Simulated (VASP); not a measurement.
Here is a VASP 6.6.1 calculation.

File INCAR:

```
  PREC = Accurate
  ENCUT = 600
  EDIFF = 1E-7
  ISMEAR = 0
  SIGMA = 0.1
  LREAL = False
  LASPH = True
  NELM = 200
  ALGO = Normal
  ISIF = 3
  LWAVE = False
  LCHARG = False
  GGA = PE
  IBRION = 2
  NSW = 100
  EDIFFG = -0.01
  GGA_COMPAT = False
  NELMIN = 4
  LMAXMIX = 6
```

KPOINTS

```
regular mesh
0
Gamma
  10 10 10
```

File POSCAR:

```
DyBe2F2
1.0
    3.9019876103      0.0000000000      0.0000000000
    0.0000000000      3.9019876103      0.0000000000
    0.0000000000      0.0000000000      4.3034271923
Dy Be F
1 2 2
Direct
    0.0000000000      0.0000000000      0.0000000000
    0.5000000000      0.5000000000      0.7765067517
    0.5000000000      0.5000000000      0.2234932483
    0.5000000000      0.0000000000      0.5000000000
    0.0000000000      0.5000000000      0.5000000000
```

Potentials or basis: VASP PAW PBE potentials, release 64 (Dy_3, Be, F), 4f in core.

Command:

```console
$ cat potpaw_PBE.64/Dy_3/POTCAR potpaw_PBE.64/Be/POTCAR potpaw_PBE.64/F/POTCAR > POTCAR
$ mpirun -np 1 vasp_std > vasp.out
```

Question: What does it give for the space group after relaxing (to 0.1 Å)?

Answer: P4/mmm (No. 123).

Question: What does it give for the relaxed volume?

Answer: 13.08 Å³/atom.

Question: Estimate the relaxed cell.

Answer: a = 3.903 Å, b = 3.903 Å, c = 4.294 Å, α = 90.00°, β = 90.00°, γ = 90.00°.

The path:
```tsv
step	energy change (eV)	largest force (eV/Å)	pressure (GPa)	volume (Å³)
1	0.0000	0.0037	-0.09	65.52
2	-0.0001	0.0122	-0.02	65.45
3	-0.0001	0.0174	0.03	65.41
4	-0.0002	0.0047	0.02	65.42
```

Caveat: spin-orbit coupling is left out, which moves the levels of the heavy elements; the 4f electrons are frozen in the core, so they carry no moment and show no levels; an odd number of electrons without spin polarisation forces a metal; a magnetic or distorted state may lie lower; the run has no spin polarisation. Spin polarisation is off, so any magnetic state and its effect on volume and gap are missing.

Timing: the PBE cell relaxation behind this (5 atoms in its input) took 3.5 min of wall time on one MPI rank of AMD EPYC 9R45 (Zen 5). The host was shared, so the time is rough.
